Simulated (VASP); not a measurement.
# Na5FeSO2 (P4/mmm) in VASP: density of states with PBEsol

Aim: the density of states of Na5FeSO2 with PBEsol.

All numbers are computed with VASP 6.6.1; they aren't measurements. Logs are shortened: lines on timing, memory, paths and dates and some standing lists are left out, and cuts for length are marked.

## (1) The cell of the first run

It takes space group P4/mmm (No. 123, tetragonal). The conventional cell has a = 4.631 Å, b = 4.631 Å, c = 8.113 Å, α = 90.00°, β = 90.00°, γ = 90.00°. Within 3.0 Å of Na (site symmetry 4/mmm) lie 2 O at 2.28 Å. Within 3.1 Å of Na (site symmetry 2mm) lie 2 O at 2.33 Å and 2 Na at 3.05 Å and 2 S at 3.05 Å. S (site symmetry 4/mmm) has 12 Na at 3.05 to 3.27 Å and 8 O at 3.99 Å within 4.0 Å. Within 2.4 Å of Fe (site symmetry 4/mmm) lie 2 O at 1.77 Å. O (site symmetry 4mm) has 1 Fe at 1.77 Å and 5 Na at 2.28 to 2.33 Å within 2.4 Å.

## (2) Density of states, PBEsol

The input, POSCAR:

```
Na5FeSO2
1.0
    4.6307636500      0.0000000000      0.0000000000
    0.0000000000      4.6307636500      0.0000000000
    0.0000000000      0.0000000000      8.1134301500
Na S Fe O
5 1 1 2
Direct
    0.0000000000      0.0000000000      0.5000000000
    0.0000000000      0.5000000000      0.2558000000
    0.5000000000      0.0000000000      0.2558000000
    0.0000000000      0.5000000000      0.7442000000
    0.5000000000      0.0000000000      0.7442000000
    0.5000000000      0.5000000000      0.5000000000
    0.0000000000      0.0000000000      0.0000000000
    0.0000000000      0.0000000000      0.2187000000
    0.0000000000      0.0000000000      0.7813000000
```

The input, INCAR.step1:

```
SYSTEM = Na5FeSO2
PREC     = Accurate       ! precision mode
ENCUT    = 520            ! plane-wave cutoff, eV
EDIFF    = 1E-6           ! SCF threshold, eV
ISMEAR   = -1             ! smearing method
SIGMA    = 0.1            ! smearing width, eV
LREAL    = .FALSE.        ! projectors in reciprocal space
LASPH    = .TRUE.         ! aspherical terms in the spheres
NELM     = 100            ! most SCF steps
ALGO     = Normal         ! electronic algorithm
ISIF     = 2              ! what is computed and relaxed
LWAVE    = .FALSE.        ! write WAVECAR
LCHARG   = .TRUE.         ! write CHGCAR
LMAXMIX  = 4              ! l up to which the mixer works
GGA      = PS             ! functional
NBANDS   = 40             ! bands
```

The input, KPOINTS.step1:

```
regular mesh
0
G
  7 7 4
  0 0 0
```

The input, INCAR.step2:

```
SYSTEM = Na5FeSO2
PREC     = Accurate       ! precision mode
ENCUT    = 520            ! plane-wave cutoff, eV
EDIFF    = 1E-6           ! SCF threshold, eV
ISMEAR   = -5             ! smearing method
SIGMA    = 0.1            ! smearing width, eV
LREAL    = .FALSE.        ! projectors in reciprocal space
LASPH    = .TRUE.         ! aspherical terms in the spheres
NELM     = 100            ! most SCF steps
ALGO     = Normal         ! electronic algorithm
ISIF     = 2              ! what is computed and relaxed
LWAVE    = .FALSE.        ! write WAVECAR
LCHARG   = .FALSE.        ! write CHGCAR
LMAXMIX  = 4              ! l up to which the mixer works
GGA      = PS             ! functional
LORBIT   = 11             ! projections on sites
NBANDS   = 40             ! bands
NEDOS    = 1001           ! points of the DOS
ICHARG   = 11             ! starting density
```

The input, KPOINTS.step2:

```
regular mesh
0
G
  11 11 6
  0 0 0
```

Potentials or basis: VASP PAW PBE potentials, release 64 (Na_pv, S, Fe, O).

Command:

```bash
$ cat potpaw_PBE.64/Na_pv/POTCAR potpaw_PBE.64/S/POTCAR potpaw_PBE.64/Fe/POTCAR potpaw_PBE.64/O/POTCAR > POTCAR
$ cp INCAR.step1 INCAR
$ cp KPOINTS.step1 KPOINTS
$ mpirun -np 1 vasp_std > vasp.out
$ cp INCAR.step2 INCAR
$ cp KPOINTS.step2 KPOINTS
$ mpirun -np 1 vasp_std > vasp.out
```

OUTCAR:

```text
SYSTEM = Na5FeSO2
   PREC = Accurate
   ENCUT = 520
   EDIFF = 1E-6
   ISMEAR = -5
   LREAL = .FALSE.
   LASPH = .TRUE.
   NELM = 100
   ISIF = 2
   GGA = PS
   LORBIT = 11
   ICHARG = 11

 ion  position               nearest neighbor table
   1  0.000  0.000  0.500-   8 2.28   9 2.28
   2  0.000  0.500  0.256-   8 2.33   8 2.33
   3  0.500  0.000  0.256-   8 2.33   8 2.33
   4  0.000  0.500  0.744-   9 2.33   9 2.33
   5  0.500  0.000  0.744-   9 2.33   9 2.33
   6  0.500  0.500  0.500-
   7  0.000  0.000  0.000-   8 1.77   9 1.77
   8  0.000  0.000  0.219-   7 1.77   1 2.28   3 2.33   2 2.33   2 2.33   3 2.33
   9  0.000  0.000  0.781-   7 1.77   1 2.28   5 2.33   4 2.33   4 2.33   5 2.33

  LATTYP: Found a simple tetragonal cell.
 ALAT       =     4.6307636500
 C/A-ratio  =     1.7520717452

  Lattice vectors:

 A1 = (   4.6307636500,   0.0000000000,   0.0000000000)
 A2 = (   0.0000000000,   4.6307636500,   0.0000000000)
 A3 = (   0.0000000000,   0.0000000000,   8.1134301500)

Analysis of symmetry for initial positions (statically):
=====================================================================
 Subroutine PRICEL returns:
 Original cell was already a primitive cell.

 Routine SETGRP: Setting up the symmetry group for a
 simple tetragonal supercell.

 Subroutine GETGRP returns: Found 16 space group operations
 (whereof 16 operations were pure point group operations)
 out of a pool of 16 trial point group operations.

The static configuration has the point symmetry D_4h.

Analysis of symmetry for dynamics (positions and initial velocities):
=====================================================================
 Subroutine PRICEL returns:
 Original cell was already a primitive cell.

 Routine SETGRP: Setting up the symmetry group for a
 simple tetragonal supercell.

 Subroutine GETGRP returns: Found 16 space group operations
 (whereof 16 operations were pure point group operations)
 out of a pool of 16 trial point group operations.

The dynamic configuration has the point symmetry D_4h.

 Subroutine INISYM returns: Found 16 space group operations
 (whereof 16 operations are pure point group operations),
 and found     1 'primitive' translations

----------------------------------------------------------------------------------------

                                     Primitive cell

  volume of cell :     173.9842

  direct lattice vectors                    reciprocal lattice vectors
     4.630763650  0.000000000  0.000000000     0.215947104  0.000000000  0.000000000
     0.000000000  4.630763650  0.000000000     0.000000000  0.215947104  0.000000000
     0.000000000  0.000000000  8.113430150     0.000000000  0.000000000  0.123252432

  length of vectors
     4.630763650  4.630763650  8.113430150     0.215947104  0.215947104  0.123252432

  position of ions in fractional coordinates (direct lattice)
     0.000000000  0.000000000  0.500000000
     0.000000000  0.500000000  0.255800000
     0.500000000  0.000000000  0.255800000
     0.000000000  0.500000000  0.744200000
     0.500000000  0.000000000  0.744200000
     0.500000000  0.500000000  0.500000000
     0.000000000  0.000000000  0.000000000
     0.000000000  0.000000000  0.218700000
     0.000000000  0.000000000  0.781300000

  ion indices of the primitive-cell ions
   primitive index   ion index
                 1           1
                 2           2
                 3           3
                 4           4
                 5           5
                 6           6
                 7           7
                 8           8
                 9           9

----------------------------------------------------------------------------------------

 KPOINTS: regular mesh

Automatic generation of k-mesh.
 Grid dimensions read from file:
 generate k-points for:   11   11    6

 Generating k-lattice:

  Cartesian coordinates                     Fractional coordinates (reciprocal lattice)
     0.019631555  0.000000000  0.000000000     0.090909091  0.000000000  0.000000000
     0.000000000  0.019631555  0.000000000     0.000000000  0.090909091  0.000000000
     0.000000000  0.000000000  0.020542072     0.000000000  0.000000000  0.166666667

  Length of vectors
     0.019631555  0.019631555  0.020542072

  Shift w.r.t. Gamma in fractional coordinates (k-lattice)
     0.000000000  0.000000000  0.000000000

 TETIRR: Found   1083 inequivalent tetrahedra from     4356

 Subroutine IBZKPT returns following result:
 ===========================================

 Found     84 irreducible k-points:

 Following reciprocal coordinates:
            Coordinates               Weight
  0.000000  0.000000  0.000000      1.000000
  0.090909  0.000000  0.000000      4.000000
  0.181818  0.000000  0.000000      4.000000
  0.272727  0.000000  0.000000      4.000000
  0.363636  0.000000  0.000000      4.000000
  0.454545  0.000000  0.000000      4.000000
[... 16 lines left out ...]
  0.090909  0.000000  0.166667      8.000000
  0.181818  0.000000  0.166667      8.000000
 [... further k-points ...]
   k-points           NKPTS =     84   k-points in BZ     NKDIM =     84   number of bands    NBANDS=     40
   number of dos      NEDOS =   1001   number of ions     NIONS =      9
   total plane-waves  NPLWV =  77760
   dimension x,y,z NGX =    36 NGY =   36 NGZ =   60
   dimension x,y,z NGXF=    72 NGYF=   72 NGZF=  120
   ions per type =               5   1   1   2
   NGX,Y,Z   is equivalent  to a cutoff of  12.92, 12.92, 12.29 a.u.
   NGXF,Y,Z  is equivalent  to a cutoff of  25.85, 25.85, 24.59 a.u.
 SYSTEM =  Na5FeSO2
   PREC   = accura    normal or accurate (medium, high low for compatibility)
   ISTART =      0    job   : 0-new  1-cont  2-samecut
   ICHARG =     11    charge: 1-file 2-atom 10-const
   ISPIN  =      1    spin polarized calculation?
   LNONCOLLINEAR =      F non collinear calculations
   LSORBIT =      F    spin-orbit coupling
   LASPH  =      T    aspherical Exc in radial PAW
   ENCUT  =  520.0 eV  38.22 Ry    6.18 a.u.   8.61  8.61 15.09*2*pi/ulx,y,z
   NELM   =    100;   NELMIN=  2; NELMDL=  0     # of ELM steps
   EDIFF  = 0.1E-05   stopping-criterion for ELM
   LREAL  =      F    real-space projection
   EDIFFG = 0.1E-04   stopping-criterion for IOM
   NSW    =      0    number of steps for IOM
   IBRION =     -1    ionic relax: 0-MD 1-quasi-New 2-CG
   NFREE  =      0    steps in history (QN), initial steepest desc. (CG)
   ISIF   =      2    stress and relaxation
   ISYM   =      2    0-nonsym 1-usesym 2-fastsym
   POTIM  = 0.5000    time-step for ionic-motion
   TEBEG  =    0.0;   TEEND  =   0.0 temperature during run
   PSTRESS=    0.0 pullay stress
   NELECT =      61.0000    total number of electrons
   NUPDOWN=      -1.0000    fix difference up-down
   EMIN   =  10.00;   EMAX   =-10.00  energy-range for DOS
   EFERMI =   0.00;   METHOD = LEGACY
   ISMEAR =    -5;   SIGMA  =   0.10  broadening in eV -4-tet -1-fermi 0-gaus
   EFERMI_NEDOS =   21; number of points for ismear=-14 and -15
   IALGO  =     38    algorithm
   IMIX   =      4    mixing-type and parameters
     AMIX     =   0.40;   BMIX     =  1.00
     AMIX_MAG =   1.60;   BMIX_MAG =  1.00
  volume/ion in A,a.u.               =      19.33       130.46
  Fermi-wavevector in a.u.,A,eV,Ry     =   1.154378  2.181459 18.130981  1.332590
  Thomas-Fermi vector in A             =   2.291015
   LORBIT       =     11    0 simple, 1 ext, 2 COOP (PROOUT), +10 PAW based schemes
   GGA     = PS    functional components
   LHFCALC =     F    Hartree Fock is set to
   AEXX    =    0.0000 exact exchange contribution
   IVDW    =     0    specifies the selected vdW correction
   LEPSILON=     F    determine dielectric tensor
   LRPA    =     F    only Hartree local field effects (RPA)
 non-spin polarized calculation
 Fermi weights with tetrahedron method with Bloechl corrections
  energy-cutoff  :      520.00
  volume of cell :      173.98
 maximum number of plane-waves:      4735
 NGX is ok and might be reduce to    36

 number of electron      61.0000047 magnetization

 Free energy of the ion-electron system (eV)
  ---------------------------------------------------
  ext. energy  EPLUGINS =         0.00000000
  ---------------------------------------------------
  free energy    TOTEN  =       -38.75898540 eV

  energy without entropy =      -38.75898540  energy(sigma->0) =      -38.75898540

 E-fermi :   1.9890     XC(G=0):  -8.3500

 val. band max:        1.9888021035   @ k =   0.3636   0.2727   0.1667
 cond. band min:       1.9879181136   @ k =   0.3636   0.3636   0.1667
 fundamental gap:     -0.0008839898
 Fermi energy:         1.9889765215

 k-point     1 :       0.0000    0.0000    0.0000
  band No.  band energies     occupation
      1     -22.5645      2.00000
      2     -22.5645      2.00000
      3     -22.4922      2.00000
      4     -22.1087      2.00000
      5     -22.1087      2.00000
      6     -22.1078      2.00000
[... 32 lines left out ...]
     39       7.4461      0.00000
     40       8.4027      0.00000

 k-point     2 :       0.0909    0.0000    0.0000
  band No.  band energies     occupation
      1     -22.5647      2.00000
      2     -22.5644      2.00000
      3     -22.4930      2.00000
      4     -22.1081      2.00000
      5     -22.1077      2.00000
      6     -22.1075      2.00000
[... 32 lines left out ...]
     39       7.4152      0.00000
     40       8.1181      0.00000

 k-point     3 :       0.1818    0.0000    0.0000
  band No.  band energies     occupation
      1     -22.5654      2.00000
      2     -22.5643      2.00000
      3     -22.4953      2.00000
      4     -22.1065      2.00000
      5     -22.1063      2.00000
      6     -22.1050      2.00000
[... 853 lines left out ...]
  band No.  band energies     occupation
      1     -22.5647      2.00000
      2     -22.5644      2.00000
      3     -22.4931      2.00000
      4     -22.1082      2.00000
      5     -22.1078      2.00000
      6     -22.1074      2.00000
[... 32 lines left out ...]
     39       7.7166      0.00000
     40       8.1990      0.00000

 k-point    24 :       0.1818    0.0000    0.1667
  band No.  band energies     occupation
      1     -22.5654      2.00000
      2     -22.5643      2.00000
      3     -22.4954      2.00000
      4     -22.1066      2.00000
      5     -22.1062      2.00000
      6     -22.1051      2.00000
[... 32 lines left out ...]
     39       7.5172      0.00000
     40       7.8767      0.00000

 [... further k-points ...]
[... 5 lines left out ...]
  --------------------------------------------------------------------------------------
  -------------------------------------------------------------------------------------
  Total       -1.0802477     -1.0802477     -7.0887752      0.0000000     -0.0000000     -0.0000000
  in kB       -9.9477351     -9.9477351    -65.2787840      0.0000000     -0.0000000     -0.0000000
  external PRESSURE =     -28.3914181 kB  Pullay stress =       0.0000000 kB

 VOLUME and BASIS-vectors are now :
 -----------------------------------------------------------------------------
  energy-cutoff  :      520.00
  volume of cell :      173.98
      direct lattice vectors                 reciprocal lattice vectors
     4.630763650  0.000000000  0.000000000     0.215947104  0.000000000  0.000000000
     0.000000000  4.630763650  0.000000000     0.000000000  0.215947104  0.000000000
     0.000000000  0.000000000  8.113430150     0.000000000  0.000000000  0.123252432

 POSITION                                       TOTAL-FORCE (eV/Angst)
 -----------------------------------------------------------------------------------
      0.00000      0.00000      4.05672        -0.000000      0.000000      0.000000
      0.00000      2.31538      2.07542        -0.000000     -0.000000     -0.260592
      2.31538      0.00000      2.07542         0.000000     -0.000000     -0.260592
      0.00000      2.31538      6.03801         0.000000      0.000000      0.260592
      2.31538      0.00000      6.03801        -0.000000      0.000000      0.260592
      2.31538      2.31538      4.05672        -0.000000      0.000000      0.000000
      0.00000      0.00000      0.00000        -0.000000      0.000000      0.000000
      0.00000      0.00000      1.77441        -0.000000      0.000000     -1.313607
      0.00000      0.00000      6.33902        -0.000000     -0.000000      1.313607
 -----------------------------------------------------------------------------------
    total drift:                                0.000000     -0.000000     -0.000000

  FREE ENERGIE OF THE ION-ELECTRON SYSTEM (eV)
  ---------------------------------------------------
  free  energy   TOTEN  =       -38.7589853964 eV

  energy  without entropy=      -38.7589853964  energy(sigma->0) =      -38.75898540

 total charge

# of ion       s       p       d       tot
------------------------------------------
    1        0.061   5.993   0.000   6.054
    2        0.063   5.991   0.000   6.054
    3        0.063   5.991   0.000   6.054
    4        0.063   5.991   0.000   6.054
    5        0.063   5.991   0.000   6.054
    6        1.310   2.359   0.000   3.669
    7        0.519   0.463   6.353   7.335
    8        1.556   3.379   0.000   4.935
    9        1.556   3.379   0.000   4.935
--------------------------------------------------
tot          5.254  39.537   6.353  51.144
```

It took 8.3 min on 1 thread of Intel Xeon Platinum 8259CL at 2.50GHz (Skylake/Cascade Lake), shared host; peak memory 0.62 GiB.

What came out:

- Valence electrons inside the program's atomic spheres: Na 6.05; S 3.67; Fe 7.33; O 4.93

Caveat: the PAW data sets were made with another functional, which shifts forces and pressure a little; an odd number of electrons without spin polarisation forces a metal; a magnetic or distorted state may lie lower; the run has no spin polarisation; tetrahedron occupations give inexact forces and stress in metals. Spin polarisation is off, so any magnetic state and its effect on volume and gap are missing.
